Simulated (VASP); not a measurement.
SiRu: single point with PBE

SiRu:

```
CELL_PARAMETERS angstrom
4.16223 0.00000 0.00000
0.00000 4.16223 0.00000
0.00000 0.00000 2.93463
ATOMIC_POSITIONS crystal
Si 0.50000 0.50000 0.50004
Si 0.00000 0.00000 0.50003
Ru 0.00000 0.50000 0.99996
Ru 0.50000 0.00000 0.99996
```

| Quantity | Value |
| --- | --- |
| Program | VASP 6.6.1 |
| Task | single point |
| Functional | PBE |
| Potentials or basis | VASP PAW PBE potentials, release 64 (Si, Ru_pv) |
| Cutoff | 500 eV |
| k mesh | 4 × 4 × 6 |
| Occupations | gaussian, width 0.1 eV |
| Spin | no spin polarisation |
| Dipole correction | no |
| Further INCAR settings | ALGO = Normal; EDIFF = 1e-06; NBANDS = 26 |

| Quantity | Value |
| --- | --- |
| Pressure | 0.0 GPa |
| Band gap on the k mesh | zero (bands 18 and 19 overlap by 0.96 eV) |

Levels at points of the mesh, in eV from the Fermi level:
```csv
k point,band 14,band 15,band 16,band 17,band 18,band 19,band 20,band 21,band 22,band 23
"(0.00, 0.00, 0.00)",-2.38,-2.38,-0.89,-0.88,-0.88,0.63,2.60,2.60,2.68,3.13
"(0.50, 0.00, 0.00)",-3.12,-2.23,-2.23,-1.67,-1.67,1.26,1.26,2.90,2.90,6.46
"(0.50, 0.50, 0.00)",-3.24,-3.20,-3.20,-0.56,-0.56,1.11,1.11,5.54,5.54,8.66
"(0.00, 0.00, 0.50)",-3.25,-3.24,-0.57,0.73,0.75,1.15,2.81,2.81,2.81,5.53
"(0.50, 0.00, 0.50)",-2.59,-2.31,-2.31,-0.97,-0.97,1.30,1.30,2.01,2.01,6.00
"(0.50, 0.50, 0.50)",-4.13,-2.42,-2.42,-2.40,-2.40,0.64,0.64,3.12,3.12,4.36
```

Run time: 38 s on 1 thread of Intel Xeon 8259CL (shared host), peak memory 0.17 GiB.

Caveat: the k points lie up to 0.38 Å⁻¹ apart, too coarse for converged energies and pressures of a metal.
